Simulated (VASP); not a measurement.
Input of a VASP 6.6.1 run:

The input INCAR:

```
  PREC = Accurate
  ENCUT = 400
  EDIFF = 1E-6
  ISMEAR = 0
  SIGMA = 0.05
  LREAL = F
  LASPH = T
  NELM = 120
  ALGO = Normal
  ISIF = 2
  LWAVE = F
  LCHARG = F
  LDIPOL = T
  IDIPOL = 3
  DIPOL = 0.5 0.5 0.283
  GGA = PE
  NBANDS = 21
  GGA_COMPAT = F
  NELMDL = -8
```

File KPOINTS:

```
Automatic mesh
0
Gamma
  7 5 1
```

Contents of POSCAR:

```
Si
1.0
    3.8675355481      0.0000000000      0.0000000000
    0.0000000000      5.4695212251      0.0000000000
    0.0000000000      0.0000000000     20.7238421839
Si
6
Direct
    0.5000000000      0.0000000000      0.1930144017
    0.0000000000      0.2500000000      0.1930144017
    0.0000000000      0.5024402177      0.2841169889
    0.5000000000      0.7475597823      0.2841169889
    0.5000000000      0.0098635002      0.3727031945
    0.0000000000      0.2401364998      0.3727031945
```

Potentials or basis: VASP PAW PBE potentials, release 64 (Si).

Launch:

```bash
$ cat potpaw_PBE.64/Si/POTCAR > POTCAR
$ mpirun -np 1 vasp_std > vasp.out
```

Q: Estimate the band gap on the k mesh.

A: Zero (bands 12 and 13 overlap by 0.27 eV).

Q: What does it give for the largest force?

A: 0.626 eV/Å.

Forces on the atoms (eV/Å):
```
Si   0.000  0.626 -0.001
Si   0.000 -0.626 -0.001
Si   0.000  0.018 -0.001
Si   0.000 -0.018 -0.001
Si   0.000  0.006  0.002
Si   0.000 -0.006  0.002
```

Cost: the PBE single point behind this (6 atoms in its input) took 2.2 min (wall time) on one MPI rank of Intel Xeon 8481C. The host was shared with other jobs.
